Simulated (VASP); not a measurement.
# Mg2CdS3 (P6/mmm) in VASP: a series of runs, part 2 of 2

VASP 6.6.1. The steps go on from the part before.

## 4. Single point, PBE

This run uses another cell than the first one, of 22.55 Å³/atom.

INCAR reads:

```
SYSTEM = Mg2CdS3
PREC = Accurate
ENCUT = 600
EDIFF = 1E-6
ISMEAR = 0
SIGMA = 0.15
LREAL = .False.
LASPH = .True.
NELM = 120
ALGO = Normal
ISIF = 2
LWAVE = .False.
LCHARG = .False.
GGA = PE
NBANDS = 26
GGA_COMPAT = .False.
```

KPOINTS reads:

```
regular mesh
0
Gamma
  2 2 3
  0 0 0
```

POSCAR reads:

```
Mg2CdS3
1.0
    7.5822878716      0.0000000000      0.0000000000
   -3.7911439358      6.5664539157      0.0000000000
    0.0000000000      0.0000000000      2.7169226221
Mg Cd S
2 1 3
Direct
    0.3333333333      0.6666666667      0.5000000000
    0.6666666667      0.3333333333      0.5000000000
    0.0000000000      0.0000000000      0.5000000000
    0.5000000000      0.5000000000      0.0000000000
    0.5000000000      0.0000000000      0.0000000000
    0.0000000000      0.5000000000      0.0000000000
```

Potentials or basis: VASP PAW PBE potentials, release 64 (Mg, Cd, S).

Started as:

```
> cat potpaw_PBE.64/Mg/POTCAR potpaw_PBE.64/Cd/POTCAR potpaw_PBE.64/S/POTCAR > POTCAR
> mpirun -np 1 vasp_std > vasp.out
```

OUTCAR:

```text
SYSTEM = Mg2CdS3
   PREC = Accurate
   ENCUT = 600
   EDIFF = 1E-6
   ISMEAR = 0
   LREAL = .False.
   LASPH = .True.
   NELM = 120
   ISIF = 2
   GGA = PE

 ion  position               nearest neighbor table
   1  0.333  0.667  0.500-   6 2.58   6 2.58   5 2.58   5 2.58   4 2.58   4 2.58
   2  0.667  0.333  0.500-   6 2.58   6 2.58   5 2.58   5 2.58   4 2.58   4 2.58
   3  0.000  0.000  0.500-
   4  0.500  0.500  0.000-   1 2.58   2 2.58   1 2.58   2 2.58
   5  0.500  0.000  0.000-   1 2.58   2 2.58   1 2.58   2 2.58
   6  0.000  0.500  0.000-   1 2.58   2 2.58   1 2.58   2 2.58

  LATTYP: Found a hexagonal cell.
 ALAT       =     7.5822878716
 C/A-ratio  =     0.3583249104

  Lattice vectors:

 A1 = (   7.5822878716,   0.0000000000,   0.0000000000)
 A2 = (  -3.7911439358,   6.5664539157,   0.0000000000)
 A3 = (   0.0000000000,   0.0000000000,   2.7169226221)

Analysis of symmetry for initial positions (statically):
=====================================================================
 Subroutine PRICEL returns:
 Original cell was already a primitive cell.

 Routine SETGRP: Setting up the symmetry group for a
 hexagonal supercell.

 Subroutine GETGRP returns: Found 24 space group operations
 (whereof 24 operations were pure point group operations)
 out of a pool of 24 trial point group operations.

The static configuration has the point symmetry D_6h.

Analysis of symmetry for dynamics (positions and initial velocities):
=====================================================================
 Subroutine PRICEL returns:
 Original cell was already a primitive cell.

 Routine SETGRP: Setting up the symmetry group for a
 hexagonal supercell.

 Subroutine GETGRP returns: Found 24 space group operations
 (whereof 24 operations were pure point group operations)
 out of a pool of 24 trial point group operations.

The dynamic configuration has the point symmetry D_6h.

 Subroutine INISYM returns: Found 24 space group operations
 (whereof 24 operations are pure point group operations),
[... 106 lines left out ...]
  Thomas-Fermi vector in A             =   2.167387
   LORBIT       =      0    0 simple, 1 ext, 2 COOP (PROOUT), +10 PAW based schemes
   GGA     = PE    functional components
   LHFCALC =     F    Hartree Fock is set to
   AEXX    =    0.0000 exact exchange contribution
   IVDW    =     0    specifies the selected vdW correction
   LEPSILON=     F    determine dielectric tensor
   LRPA    =     F    only Hartree local field effects (RPA)
 non-spin polarized calculation
 Gauss-broadening in eV      SIGMA  =   0.15
  energy-cutoff  :      600.00
  volume of cell :      135.27
 maximum number of plane-waves:      4546
 NGX is ok and might be reduce to    64

 number of electron      33.9999999 magnetization

 Free energy of the ion-electron system (eV)
  ---------------------------------------------------
  ext. energy  EPLUGINS =         0.00000000
  ---------------------------------------------------
  free energy    TOTEN  =       -20.19184773 eV

  energy without entropy =      -20.16468811  energy(sigma->0) =      -20.17826792

 E-fermi :   2.9778     XC(G=0):  -8.9439

 val. band max:        2.8731431731   @ k =   0.5000   0.0000   0.3333
 cond. band min:       4.4160715605   @ k =   0.5000   0.0000   0.0000
 fundamental gap:      1.5429283874
 Fermi energy:         2.9777823830

 k-point     1 :       0.0000    0.0000    0.0000
  band No.  band energies     occupation
      1     -11.6405      2.00000
      2     -11.0167      2.00000
      3     -11.0167      2.00000
      4      -5.2909      2.00000
      5      -4.5204      2.00000
      6      -4.2628      2.00000
[... 105 lines left out ...]
     25       8.4928      0.00000
     26       8.9507      0.00000

------------------------ aborting loop because EDIFF is reached ----------------------------------------

  FORCE on cell =-STRESS in cart. coord.  units (eV):
  Direction    XX          YY          ZZ          XY          YZ          ZX
  --------------------------------------------------------------------------------------
  -------------------------------------------------------------------------------------
  Total       -0.0768874     -0.0768874      0.2731095      0.0000000     -0.0000000      0.0000000
  in kB       -0.9106628     -0.9106628      3.2347364      0.0000000     -0.0000000      0.0000000
  external PRESSURE =       0.4711369 kB  Pullay stress =       0.0000000 kB

 VOLUME and BASIS-vectors are now :
 -----------------------------------------------------------------------------
  energy-cutoff  :      600.00
  volume of cell :      135.27
      direct lattice vectors                 reciprocal lattice vectors
     7.582287872  0.000000000  0.000000000     0.131886314  0.076144599  0.000000000
    -3.791143936  6.566453916  0.000000000     0.000000000  0.152289198  0.000000000
     0.000000000  0.000000000  2.716922622     0.000000000  0.000000000  0.368063482

 POSITION                                       TOTAL-FORCE (eV/Angst)
 -----------------------------------------------------------------------------------
     -0.00000      4.37764      1.35846        -0.000000      0.000000     -0.000000
      3.79114      2.18882      1.35846         0.000000      0.000000      0.000000
      0.00000      0.00000      1.35846         0.000000      0.000000      0.000000
      1.89557      3.28323      0.00000        -0.000000      0.000000      0.000000
      3.79114      0.00000      0.00000         0.000000      0.000000      0.000000
     -1.89557      3.28323      0.00000         0.000000      0.000000      0.000000
 -----------------------------------------------------------------------------------
    total drift:                               -0.000000      0.000000      0.000000

  FREE ENERGIE OF THE ION-ELECTRON SYSTEM (eV)
  ---------------------------------------------------
  free  energy   TOTEN  =       -20.1918477278 eV

  energy  without entropy=      -20.1646881050  energy(sigma->0) =      -20.17826792
```

It took 22 s on 1 thread of Intel Xeon 8481C, shared host; peak memory 0.3 GiB.

Results:

```
Free energy            : -20.1918 eV
Pressure               : 0.0 GPa
Band gap on the k mesh : zero (bands 17 and 18 overlap by 2.27 eV)
```

Stress tensor (GPa, compression positive):
```
-0.09  0.00  0.00
 0.00 -0.09  0.00
 0.00  0.00  0.32
```

Caveat: the k points lie up to 0.77 Å⁻¹ apart, too coarse for converged energies and pressures of a metal.

## 5. The runs side by side

```tsv
cell	k mesh	gap on the mesh (eV)	pressure (GPa)
a = 4.773, b = 4.773, c = 9.652 Å, angles 90.0, 90.0, 120.0°, 6 atoms, atomic positions A	3 × 3 × 2	none	0.1
a = 7.520, b = 7.520, c = 2.732 Å, angles 90.0, 90.0, 120.0°, 6 atoms, atomic positions B	3 × 3 × 3	none	0.0
a = 7.582, b = 7.582, c = 2.717 Å, angles 90.0, 90.0, 120.0°, 6 atoms, atomic positions B	2 × 2 × 3	none	0.0
```

Alike in all rows: task single point; level PBE; potentials or basis VASP PAW PBE potentials, release 64 (Mg, Cd, S); no spin polarisation; cutoff (eV) 600; smearing gaussian 0.15 eV.

Caveats: all runs use coarse meshes.

Total energies depend on the potentials used, so only differences within one code and one set of settings carry meaning.

The gap in the log of VASP goes by the Fermi energy; the results here count the filled bands.